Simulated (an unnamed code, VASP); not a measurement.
# One calculation of CaAs2Pd2, two programs

```
Ca As Pd
1.0
    -2.11562    2.11562    5.02948
     2.11562   -2.11562    5.02948
     2.11562    2.11562   -5.02948
Ca As Pd
1 2 2
Direct
  0.00000 0.00000 0.00000
  0.37923 0.37923 0.00000
  0.62077 0.62077 0.00000
  0.75000 0.25000 0.50000
  0.25000 0.75000 0.50000
```

Alike in both runs: functional LDA; k mesh 12 × 12 × 12; occupations fermi-dirac, width 0.15 eV; no spin polarisation.

The unnamed code relaxed the structure, and its values are those at the end. VASP's run is a single point on that final structure, the one shown.

|  | VASP | unnamed code |
| --- | --- | --- |
| version | VASP 6.6.1 | unnamed code |
| potentials or method | VASP PAW LDA potentials, release 64 (Ca_sv, As, Pd) | scalar-relativistic, plane waves, PAW |
| plane-wave cutoff (eV) | 520 | 420 |
| valence electrons in the cell | 40 | 76 |

|  | VASP | unnamed code | unnamed code less VASP |
| --- | --- | --- | --- |
| gap on the k mesh at the Fermi level (eV) | none | none | - |
| pressure (GPa) | 0.5 | 0.0 | -0.52 |
| rms of the force components (eV/Å) | 0.005 | 0.000 | -0.0052 |

LDA's correlation is that of Perdew and Zunger in VASP and of Perdew and Wang (1992) in the unnamed code. A gap of «none» marks a metal or a gap that the smearing closes. VASP's potentials hold 40 valence electrons a cell and the unnamed code's 76, so a difference there can come from the potentials and not from the codes.

Time and hardware:

- unnamed code: 184 s of wall time on 1 thread of an Intel Xeon at 2.7 GHz, started by `dft run input.yaml --threads 1 --pin off --max-ram 3072MiB --backend cpu --events-out ev --progress --plain --runs-dir out`.

Each time is that of a single run on a host shared with other jobs, which can slow it. The unnamed code's time covers its whole relaxation, of 4 steps. The unnamed code was a development build. These times show the scale of the cost.
